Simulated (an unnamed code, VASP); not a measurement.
## Two plane-wave programs on FeO

```
Fe O
1.0
     1.49829    0.86504    2.48552
    -1.49829    0.86504    2.48552
     0.00000   -1.73008    2.48552
Fe O
1 1
Direct
  0.00000 0.00000 0.00000
  0.50000 0.50000 0.50000
```

Alike in both runs: task single point; functional PBEsol; k mesh 11 × 11 × 11; occupations fermi-dirac, width 0.05 eV; collinear spin.

```csv
,VASP,unnamed code
version,VASP 6.6.1,unnamed code
potentials or method,"VASP PAW PBE potentials, release 64 (Fe_sv, O)",unnamed-code PAW
plane-wave cutoff (eV),700,420
valence electrons in the cell,22,22
```

VASP gave:

- gap on the k mesh at the Fermi level (eV): none
- pressure (GPa): -3.1
- traceless stress, the component that is largest in VASP (GPa): -0.61
- net moment per atom (μB): 2.00
- size of the moment on the site where the two differ most (μB): 3.46

Problem. Estimate the unnamed code's values.

Solution. gap on the k mesh at the Fermi level (eV): none; pressure (GPa): -2.0; traceless stress, the component that is largest in VASP (GPa): -0.58; net moment per atom (μB): 2.00; size of the moment on the site where the two differ most (μB): 3.42.

VASP's potentials were made for PBE, not for PBEsol. Site moments also hang on the region over which each program counts them. A gap of «none» marks a metal or a gap that the smearing closes. With one functional, cell and mesh, what is left measures potentials, basis and numerics.

Run times:

|  | VASP | unnamed code |
| --- | --- | --- |
| wall time | not given | 9.2 s |
| run on | 1 core | 1 thread |
| processor | Intel Xeon Platinum 8259CL (Skylake/Cascade Lake) | Intel Xeon at 2.3 GHz |
| launch command | `mpirun -np 1 vasp_std > vasp.out` | `dft run input.yaml --threads 1 --pin off --max-ram 3584MiB --backend cpu --events-out ev --progress --plain --runs-dir out` |

Each run was timed once on a host shared with other jobs, which can slow it. A run may also have computed things that aren't shown. The unnamed code was a development build. These times show the scale of the cost.
